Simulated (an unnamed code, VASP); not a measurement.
## O in VASP and in the unnamed code

The input INCAR:

```
  PREC = Accurate
  ENCUT = 520
  EDIFF = 1E-8
  ISMEAR = -1
  SIGMA = 0.02
  LREAL = False
  LASPH = True
  NELM = 150
  ALGO = Normal
  ISIF = 2
  LWAVE = False
  LCHARG = False
  ISPIN = 2
  MAGMOM = 1 1
  LORBIT = 11
  GGA = PE
  LEFG = True
  NBANDS = 17
```

The input KPOINTS:

```
Automatic mesh
0
Gamma
  8 8 8
```

POSCAR

```
O
1.0
    1.6749479049      0.9670316238      3.7319995215
   -1.6749479049      0.9670316238      3.7319995215
    0.0000000000     -1.9340632475      3.7319995215
O
2
Direct
    0.9453852800      0.9453852800      0.9453852800
    0.0546147200      0.0546147200      0.0546147200
```

Input for the unnamed code:

```yaml
crystal:
  lattice:
    - [1.6749479049, 0.9670316238, 3.7319995215]
    - [-1.6749479049, 0.9670316238, 3.7319995215]
    - [0.0, -1.9340632475, 3.7319995215]
  atoms:
    - { symbol: O, position: [0.94538528, 0.94538528, 0.94538528], spin: 1.0 }
    - { symbol: O, position: [0.05461472, 0.05461472, 0.05461472], spin: 1.0 }
magnetization:
  spin_polarized: true
kpoints:
  mp_grid: { grid: [8, 8, 8] }
  band_path:
    path:
      - [0.0, 0.0, 0.0]
      - [0.5, 0.5, 0.5]
      - [0.7885715959, 0.2114284041, 0.5]
      - [0.5, -0.2114284041, 0.2114284041]
      - [0.5, 0.0, 0.0]
      - [0.0, 0.0, 0.0]
      - [0.355714202, -0.355714202, 0.0]
      - [0.644285798, 0.0, 0.355714202]
      - [0.5, 0.0, 0.5]
    npoints: 8
scf:
  occupations: { method: fermi_dirac, width: 0.02 }
hamiltonian:
  xc: pbe
  pseudopotentials: { kind: paw }
output:
  forces: true
  stress: true
  eigenvalues: true
  efg: { contact_densities: true }
  populations: true
  bader: true
  dos: { projected: true, de: 0.2, e_range: [-14, 8] }
```

Alike in both runs: task electric field gradients; functional PBE; k mesh 8 × 8 × 8; occupations fermi-dirac, width 0.02 eV; collinear spin.

|  | VASP | unnamed code |
| --- | --- | --- |
| version | VASP 6.6.1 | unnamed code |
| potentials or method | VASP PAW PBE potentials, release 64 (O) | PAW with the unnamed code's default frozen-core files, scalar-relativistic |
| plane-wave cutoff (eV) | 520 | 420 |
| valence electrons in the cell | 12 | 12 |

```csv
,VASP,unnamed code,unnamed code less VASP
gap on the k mesh at the Fermi level (eV),1.30,1.28,-0.019
pressure (GPa),2.2,0.5,-1.68
"traceless stress, the component that is largest in VASP (GPa)",2.62,-1.30,-3.920
rms of the force components (eV/Å),0.444,0.189,-0.2553
net moment per atom (μB),1.00,1.00,0.000
size of the moment on the site where the two differ most (μB),0.81,0.56,-0.250
size of Vzz on the site where it differs most (V/Å²),145.4,144.1,-1.27
```

Site moments also hang on the region over which each program counts them. Atom by atom the forces differ by 0.633 eV/Å (rms over components). The functional is the same, so the differences come from potentials, cutoffs and numerics.

Noted on VASP's run: the standard files for N, O and F lose accuracy on very short bonds.
